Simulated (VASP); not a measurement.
BN, 8 atoms in the cell. The structure is orthorhombic, space group Cmm2 (No. 35). The conventional cell has a = 5.126 Å, b = 5.126 Å, c = 3.625 Å, α = 90.00°, β = 90.00°, γ = 90.00°. Within 2.1 Å of B (site symmetry m) lie 4 N at 1.57 to 1.61 Å. Within 2.0 Å of B (site symmetry m) lie 4 N at 1.53 to 1.57 Å. N (site symmetry mm2) has 4 B at 1.53 to 1.61 Å within 2.0 Å. N (site symmetry 2) has 4 B at 1.57 Å within 2.1 Å. N (site symmetry mm2) has 4 B at 1.57 Å within 2.1 Å. 

- Program: VASP 6.6.1
- Task: single point
- Functional: PBE
- Dispersion: D4
- Potentials or basis: VASP PAW PBE potentials, release 64 (B, N)
- Cutoff: 600 eV
- k mesh: 6 × 6 × 6
- Occupations: gaussian, width 0.05 eV
- Spin: no spin polarisation
- Dipole correction: no
- Further INCAR settings: ALGO = Normal; EDIFF = 1e-06; NBANDS = 26

Potentials or basis: VASP PAW PBE potentials, release 64 (B, N).

Run with:

```sh
$ cat potpaw_PBE.64/B/POTCAR potpaw_PBE.64/N/POTCAR > POTCAR
$ mpirun -np 1 vasp_std > vasp.out
```

Hardware: 1 thread of Intel(R) Xeon(R) Processor (Emerald Rapids), on a shared host.

Question: Estimate the wall time of this run.

Answer: Wall time 100 s on 1 thread of Intel(R) Xeon(R) Processor (Emerald Rapids), with other jobs on the host, peak memory 0.2 GiB. Counts: scf iterations 13, k points 52.
